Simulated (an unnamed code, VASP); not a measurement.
**HfB2: VASP beside the unnamed code**

```
CELL_PARAMETERS angstrom
3.14000 0.00000 0.00000
-1.57000 2.71932 0.00000
0.00000 0.00000 3.48000
ATOMIC_POSITIONS crystal
Hf 0.00000 0.00000 0.00000
B 0.33333 0.66667 0.50000
B 0.66667 0.33333 0.50000
```

Alike in both runs: task single point; functional PBE; k mesh 6 × 6 × 6; occupations gaussian, width 0.1 eV; no spin polarisation.

|  | VASP | unnamed code |
| --- | --- | --- |
| version | VASP 6.6.1 | unnamed code |
| potentials or method | VASP PAW PBE potentials, release 64 (Hf_pv, B) | scalar-relativistic, plane waves, PAW |
| plane-wave cutoff (eV) | 520 | 420 |
| valence electrons in the cell | 16 | 32 |

|  | VASP | unnamed code | unnamed code less VASP |
| --- | --- | --- | --- |
| gap on the k mesh at the Fermi level (eV) | none | none | - |
| pressure (GPa) | 1.2 | 1.6 | +0.37 |
| traceless stress, the component that is largest in VASP (GPa) | -1.41 | -1.59 | -0.182 |

A gap of «none» marks a metal or a gap that the smearing closes. VASP's potentials hold 16 valence electrons a cell and the unnamed code's 32, so a difference there can come from the potentials and not from the codes.

The k mesh is coarse, so the values compare programs but aren't converged. Neither program's run includes spin-orbit coupling.

Run times:

- unnamed code: 1.2 s of wall time on 1 thread of an Arm Neoverse V1, started by `dft run input.yaml --threads 1 --pin off --max-ram 2560MiB --backend cpu --events-out ev --progress --plain --runs-dir out`.

Each time is that of a single run on a host shared with other jobs, which can slow it. A time includes anything else that the run computed. The unnamed code was a development build. These times show the scale of the cost.
